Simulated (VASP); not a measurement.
A run of VASP 6.6.1:

The input INCAR:

```
SYSTEM = PaBr3
ALGO = Normal
EDIFF = 1E-7
ENCUT = 520
GGA = PE
ISIF = 2
ISMEAR = 0
ISPIN = 2
LASPH = .True.
LCHARG = .False.
LDAU = .True.
LDAUJ = 0 0
LDAUL = 3 -1
LDAUPRINT = 1
LDAUTYPE = 2
LDAUU = 3 0
LMAXMIX = 6
LORBIT = 11
LREAL = .False.
LWAVE = .False.
MAGMOM = 2 0 0 0
NBANDS = 29
NELM = 150
PREC = Accurate
SIGMA = 0.05
```

The input KPOINTS:

```
k-points
0
Gamma
  4 4 4
  0 0 0
```

Contents of POSCAR:

```
PaBr3
1.0
    6.2861373190      0.0000000000      0.0000000000
    0.0000000000      6.2861373190      0.0000000000
    0.0000000000      0.0000000000      6.2861373190
Pa Br
1 3
Direct
    0.0000000000      0.0000000000      0.0000000000
    0.5000000000      0.0000000000      0.0000000000
    0.0000000000      0.0000000000      0.5000000000
    0.0000000000      0.5000000000      0.0000000000
```

Potentials or basis: VASP PAW PBE potentials, release 64 (Pa, Br).

The run is started by

```bash
$ cat potpaw_PBE.64/Pa/POTCAR potpaw_PBE.64/Br/POTCAR > POTCAR
$ mpirun -np 1 vasp_std > vasp.out
```

Hardware: 1 thread of Intel(R) Xeon(R) 6975P-C (Granite Rapids), with other jobs on the host.

Question: Estimate the wall time of this run.

Answer: Wall time 85 s on 1 thread of Intel(R) Xeon(R) 6975P-C (Granite Rapids), with other jobs on the host, peak memory 0.46 GiB. Counts: scf iterations 16, k points 10.
